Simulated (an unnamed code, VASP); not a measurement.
## Cu3Ni: VASP beside the unnamed code

```
Cu Ni
1.0
     1.31616   -2.06036    0.00000
     1.31616    2.06036    0.00000
     0.00000    0.00000    8.24586
Cu Ni
3 1
Direct
  0.50000 0.50000 0.24669
  0.00000 0.00000 0.50000
  0.50000 0.50000 0.75331
  0.00000 0.00000 0.00000
```

Alike in both runs: functional LDA; k mesh 12 × 12 × 4; occupations fermi-dirac, width 0.05 eV; collinear spin.

|  | VASP | unnamed code |
| --- | --- | --- |
| version | VASP 6.6.1 | unnamed code |
| potentials or method | VASP PAW LDA potentials, release 64 (Cu, Ni), cutoff 520 eV | all-electron LAPW, scalar-relativistic |
| task | single point | band structure |

```tsv
	VASP	unnamed code	unnamed code less VASP
gap on the k mesh at the Fermi level (eV)	none	none	-
pressure (GPa)	-7.7	-8.3	-0.69
traceless stress, the component that is largest in VASP (GPa)	-0.75	-0.73	+0.012
rms of the force components (eV/Å)	0.014	0.008	-0.0060
net moment per atom (μB)	0.00	0.00	0.000
```

LDA's correlation is that of Perdew and Zunger in VASP and of Perdew and Wang (1992) in the unnamed code. Atom by atom the forces differ by 0.006 eV/Å (rms over components). A gap of «none» marks a metal or a gap that the smearing closes. The unnamed code ran all-electron here, and VASP with PAW potentials.

How long it took:

- unnamed code: 134 s of wall time on 4 threads of an AMD EPYC 7R43 (Zen 3), started by `dft run input.yaml --threads 4 --pin off --max-ram 12288MiB --backend cpu --events-out ev --progress --plain --runs-dir out`.

Each run was timed once on a host shared with other jobs, which can slow it. A time includes anything else that the run computed. The unnamed code was a development build.
